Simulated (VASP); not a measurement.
CdF2:

```xyz
3
Lattice="0.0000 2.6940 2.6940 2.6940 0.0000 2.6940 2.6940 2.6940 0.0000" Properties=species:S:1:pos:R:3 pbc="T T T"
Cd    0.0000    0.0000    0.0000
F     4.0410    4.0410    4.0410
F     1.3470    1.3470    1.3470
```

- Program: VASP 6.6.1
- Task: relaxation of cell and atoms
- Functional: revPBE
- Dispersion: D4
- Potentials or basis: VASP PAW PBE potentials, release 64 (Cd, F)
- Cutoff: 600 eV
- k mesh: 7 × 7 × 7
- Occupations: fermi-dirac, width 0.05 eV
- Spin: non-collinear spin, zero start, spin-orbit coupling
- Starting moments: [[0.0, 0.0, 0.0], [0.0, 0.0, 0.0], [0.0, 0.0, 0.0]] μB

At the start: pressure 5.6 GPa; volume 13.03 Å³/atom.

Question: Where does the relaxation end?

Answer: Over 3 steps the energy falls by 11.7 meV/atom and the volume is 13.74 Å³/atom (+5.4 %); space group Fm-3m (No. 225, to 0.1 Å) before and after; moment 0.00 μB per cell.

The path:
| step | energy change (eV) | largest force (eV/Å) | pressure (GPa) | volume (Å³) |
| --- | --- | --- | --- | --- |
| 1 | 0.0000 | 0.0000 | 5.59 | 39.10 |
| 2 | -0.0333 | 0.0000 | -1.06 | 41.74 |
| 3 | -0.0350 | 0.0000 | 0.02 | 41.23 |

Final structure:
```
Cd F
1.0
     0.00000    2.74188    2.74188
     2.74188    0.00000    2.74188
     2.74188    2.74188    0.00000
Cd F
1 2
Cartesian
  0.0000 0.0000 0.0000
  4.1128 4.1128 4.1128
  1.3709 1.3709 1.3709
```

Caveat: the PAW data sets were made with another functional, which shifts forces and pressure a little.

The revPBE+D4 cell relaxation with spin-orbit coupling behind this (3 atoms in its input) took 2.1 min of wall time on one MPI rank of Intel Xeon 6975P-C (Granite Rapids). Command: `mpirun -np 1 vasp_ncl > vasp.out`. The host was shared with other jobs, which can slow a run.
